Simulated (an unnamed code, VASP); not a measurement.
MgS: VASP beside the unnamed code

File INCAR:

```
PREC = Accurate
ENCUT = 600
EDIFF = 1E-6
ISMEAR = 0
SIGMA = 0.05
LREAL = False
LASPH = True
NELM = 120
ALGO = Normal
ISIF = 2
LWAVE = False
LCHARG = True
GGA = PE
LELF = True
LVHAR = True
NBANDS = 11
GGA_COMPAT = False
```

File KPOINTS:

```
Automatic mesh
0
Gamma
  8 8 8
```

File POSCAR:

```
MgS
1.0
    0.0000000000      2.6016500000      2.4715675000
    2.6016500000      0.0000000000      2.4715675000
    2.6016500000      2.6016500000      0.0000000000
Mg S
1 1
Direct
    0.0000000000      0.0000000000      0.0000000000
    0.5000000000      0.5000000000      0.5000000000
```

Input for the unnamed code:

```yaml
crystal:
  lattice:
    - [0.0, 2.60165, 2.4715675]
    - [2.60165, 0.0, 2.4715675]
    - [2.60165, 2.60165, 0.0]
  atoms:
    - { symbol: Mg, position: [0.0, 0.0, 0.0] }
    - { symbol: S, position: [0.5, 0.5, 0.5] }
basis:
  ecutwfc: 420
kpoints:
  mp_grid: { grid: [8, 8, 8] }
hamiltonian:
  xc: pbe
scf:
  occupations: { method: gaussian, width: 0.05 }
output:
  forces: true
  stress: true
  eigenvalues: true
```

Change from the starting cell: strain +0.000 along x and y, -0.050 along z, atoms carried along.

Alike in both runs: task single point; functional PBE; k mesh 8 × 8 × 8; occupations gaussian, width 0.05 eV; no spin polarisation.

```csv
,VASP,unnamed code
version,VASP 6.6.1,unnamed code
potentials or method,"VASP PAW PBE potentials, release 64 (Mg, S)","scalar-relativistic, plane waves, PAW"
plane-wave cutoff (eV),600,420
valence electrons in the cell,8,16
```

```tsv
	VASP	unnamed code	unnamed code less VASP
gap on the k mesh at the Fermi level (eV)	2.65	2.67	+0.012
least direct gap on the mesh (eV)	4.05	4.06	+0.009
pressure (GPa)	5.8	6.1	+0.29
traceless stress, the component that is largest in VASP (GPa)	5.10	5.11	+0.011
```

VASP's potentials hold 8 valence electrons a cell and the unnamed code's 16, so a difference there can come from the potentials and not from the codes.

How long it took:

|  | VASP | unnamed code |
| --- | --- | --- |
| wall time | not given | 1.2 s |
| run on | 1 core | 1 thread |
| processor | Intel Xeon 8259CL | virtual AMD Turin (Zen 5) |
| launch command | `mpirun -np 1 vasp_std > vasp.out` | `dft run input.yaml --threads 1 --pin off --max-ram 2560MiB --backend cpu --events-out ev --progress --plain --runs-dir out` |

Each run was timed once on a host shared with other jobs, which can slow it. A run may also have computed things that aren't shown. The unnamed code was a development build.
